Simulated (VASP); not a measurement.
As:

```xyz
2
Lattice="1.8808 1.0859 3.5141 -1.8808 1.0859 3.5141 0.0000 -2.1718 3.5141" Properties=species:S:1:pos:R:3 pbc="T T T"
As    0.0000    0.0000    8.1597
As    0.0000    0.0000    2.3825
```

| Property | Result |
| --- | --- |
| Program | VASP 6.6.1 |
| Task | relaxation of cell and atoms |
| Functional | PBEsol |
| Potentials or basis | VASP PAW PBE potentials, release 64 (As) |
| Cutoff | 500 eV |
| k mesh | 10 × 10 × 10 |
| Occupations | fermi-dirac, width 0.1 eV |
| Spin | no spin polarisation |

At the start: pressure 0.7 GPa; volume 21.53 Å³/atom.

Q: How do energy, volume and symmetry change on relaxing?

A: Over 14 steps the energy falls by 11.0 meV/atom and the volume is 20.90 Å³/atom (-2.9 %); space group R-3m (No. 166, to 0.1 Å) before and after.

The path:
```
step  energy change (eV)  largest force (eV/Å)  pressure (GPa)  volume (Å³)
   1              0.0000                0.4456            0.71        43.06
   2             -0.0086                0.0023           -1.52        43.66
   3             -0.0090                0.0804           -1.13        43.55
   4             -0.0152                0.0313           -0.52        42.83
   5             -0.0180                0.0201            0.27        42.01
   6             -0.0208                0.0391            0.05        41.91
   7             -0.0218                0.0536           -0.15        41.81
   8             -0.0219                0.0265            0.30        41.64
   9             -0.0220                0.0093            0.10        41.71
  10             -0.0220                0.0008           -0.01        41.79
  11             -0.0220                0.0022            0.01        41.77
  12             -0.0220                0.0021            0.00        41.78
  13             -0.0220                0.0014            0.00        41.78
  14             -0.0220                0.0003            0.00        41.80
```

Final structure:
```
CELL_PARAMETERS angstrom
1.89399 1.09350 3.36352
-1.89399 1.09350 3.36352
0.00000 -2.18699 3.36352
ATOMIC_POSITIONS crystal
As 0.76951 0.76951 0.76951
As 0.23049 0.23049 0.23049
```

Caveat: the PAW data sets were made with another functional, which shifts forces and pressure a little.

Time and hardware: the PBEsol cell relaxation behind this (2 atoms in its input) took 5.8 min of wall time on one MPI rank of Intel Xeon 8481C. Launch command: `mpirun -np 1 vasp_std > vasp.out`. The host was shared with other jobs, which can slow a run.
